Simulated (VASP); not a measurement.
Here is a VASP 6.6.1 calculation.

Contents of POSCAR:

```
Hf7GeO15
1.0
   -0.8929106200      5.2124939800      5.2775973300
    4.2687115500      0.0000000000      5.2725637200
    5.1616221700      5.2124939800     -0.0050336100
Hf Ge O
7 1 15
Direct
    0.4506165400      0.2736940800     -0.0003757300
    0.9626651300      0.7517918100      0.5010606100
    0.0162866700      0.7792757600      0.9465471000
    0.5169581700      0.2930640500      0.4398623600
    0.0732164300      0.2090498600      0.4944647300
    0.5548680600      0.7353905700      1.0083845300
    0.9898098100      0.2236844300      0.0551489000
    0.4636073800      0.7122446300      0.5685546500
    0.1479061900      0.8362088800      0.6041415000
    0.6218607000      0.3505806900      0.1190087500
    0.1185834600      0.4118639600      0.1440147100
    0.7346132700      0.6339858700      0.5726762200
    0.3648691100      0.6870312900      0.8741773200
    0.8566386600      0.1527434000      0.4095098800
    0.4059223300      0.0503246800      0.4341739900
    0.8872771500      0.5927033300      0.8776820000
    0.3033953900      0.0404951900      0.0446664400
    0.0245742300      0.1469358100      0.7990973800
    0.5253703300      0.6356710300      0.3169130600
    0.2002255600      0.4677997500      0.4474448000
    0.6962606200      0.9781805700      0.9380456400
    0.4591209400      0.3949130500      0.6921725500
    0.9553365000      0.8865339200      0.1938449600
```

Contents of INCAR.step1:

```
SYSTEM = Hf7GeO15
ALGO = Normal
EDIFF = 1E-5
ENCUT = 520
GGA = PE
GGA_COMPAT = .False.
ISIF = 2
ISMEAR = -1
LASPH = .True.
LCHARG = .False.
LREAL = .False.
LWAVE = .True.
NBANDS = 104
NELECT = 172.0
NELM = 120
PREC = Accurate
SIGMA = 0.01
```

Contents of INCAR.step2:

```
SYSTEM = Hf7GeO15
AEXX = 0.25
ALGO = Normal
EDIFF = 1E-6
ENCUT = 520
GGA = PE
GGA_COMPAT = .False.
ISIF = 2
ISMEAR = -1
ISTART = 1
LASPH = .True.
LCHARG = .False.
LHFCALC = .True.
LREAL = .False.
LWAVE = .False.
NBANDS = 104
NELECT = 172.0
NELM = 120
PREC = Accurate
PRECFOCK = Fast
SIGMA = 0.01
```

KPOINTS

```
k-points
0
Gamma
  1 1 1
  0 0 0
```

Potentials or basis: VASP PAW PBE potentials, release 64 (Hf_pv, Ge_d, O).

Run with:

```bash
$ cat potpaw_PBE.64/Hf_pv/POTCAR potpaw_PBE.64/Ge_d/POTCAR potpaw_PBE.64/O/POTCAR > POTCAR
$ cp INCAR.step1 INCAR
$ mpirun -np 1 vasp_gam > vasp.out
$ cp INCAR.step2 INCAR
$ mpirun -np 1 vasp_gam > vasp.out
```

(1) What does it give for the largest force?

Results:

(1) 0.627 eV/Å.

Caveat: the k points lie up to 1.11 Å⁻¹ apart, too coarse for converged energies, forces and pressures; the cell carries a net charge on a neutralising background, which shifts energy and pressure; the PAW data sets were made with another functional, which shifts forces and pressure a little.

The PBE0 single point behind this (23 atoms in its input) took 2.9 min on one MPI rank of Intel Xeon Platinum 8375C (Ice Lake). The host was shared, so the time is rough.
